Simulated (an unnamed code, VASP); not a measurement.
Si2W in VASP and in the unnamed code

```
Si W
1.0
     3.32977    0.00000    0.00000
    -1.66488    2.88366    0.00000
     0.00000    0.00000    5.87310
Si W
2 1
Direct
  0.66667 0.33333 0.65591
  0.33333 0.66667 0.34409
  0.00000 0.00000 0.00000
```

Alike in both runs: task single point; functional PBE; k mesh 6 × 6 × 4; occupations gaussian, width 0.1 eV; no spin polarisation.

```csv
,VASP,unnamed code
version,VASP 6.6.1,unnamed code
potentials or method,"VASP PAW PBE potentials, release 64 (Si, W_sv)","scalar-relativistic, plane waves, PAW"
plane-wave cutoff (eV),520,420
valence electrons in the cell,22,22
```

```csv
,VASP,unnamed code,unnamed code less VASP
gap on the k mesh at the Fermi level (eV),none,none,-
pressure (GPa),-25.3,-25.3,0.00
"traceless stress, the component that is largest in VASP (GPa)",3.28,3.29,+0.005
rms of the force components (eV/Å),0.639,0.643,+0.0041
```

Atom by atom the forces differ by 0.004 eV/Å (rms over components). A gap of «none» marks a metal or a gap that the smearing closes.

The k mesh is coarse, so the values compare programs but aren't converged. Spin-orbit coupling is off throughout.

Time and hardware:

- unnamed code: 2.9 s of wall time on 1 thread of an Intel Xeon at 2.5 GHz (Skylake/Cascade Lake), started by `dft run input.yaml --threads 1 --pin off --max-ram 2560MiB --backend cpu --events-out ev --progress --plain --runs-dir out`.

Each run was timed once on a host shared with other jobs, which can slow it. A run may also have computed things that aren't shown. The unnamed code was a development build.
